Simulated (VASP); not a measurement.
Runs of VASP 6.6.1 on NaCl. The structure is that of space group Fm-3m (No. 225), or close to it. The cells are those of the table. 

| cell | gap on the mesh (eV) | pressure (GPa) |
| --- | --- | --- |
| a = 3.987 Å, angles 60.0°, 2 atoms | 5.11 | (a) |
| a = 3.903 Å, angles 60.0°, 2 atoms | (b) | 2.7 |
| a = 4.067 Å, angles 60.0°, 2 atoms | 4.89 | (c) |
| a = 4.107 Å, angles 60.0°, 2 atoms | 4.79 | -1.3 |

Alike in all rows: task single point; level PBE; potentials or basis VASP PAW PBE potentials, release 64 (Na_pv, Cl); no spin polarisation; k mesh 10 × 10 × 10; cutoff (eV) 500; smearing gaussian 0.02 eV.

Q: Fill in the values left out.

A: (a) 0.7; (b) 5.37; (c) -0.7.

A k mesh can miss the band edges.

Time and hardware: 4 timed runs behind this (PBE single point; inputs of 2 atoms) took 21 to 61 s of wall time each, on one MPI rank of Intel Xeon (Emerald Rapids) or Intel Xeon 8481C. The hosts were shared, so the times are rough.
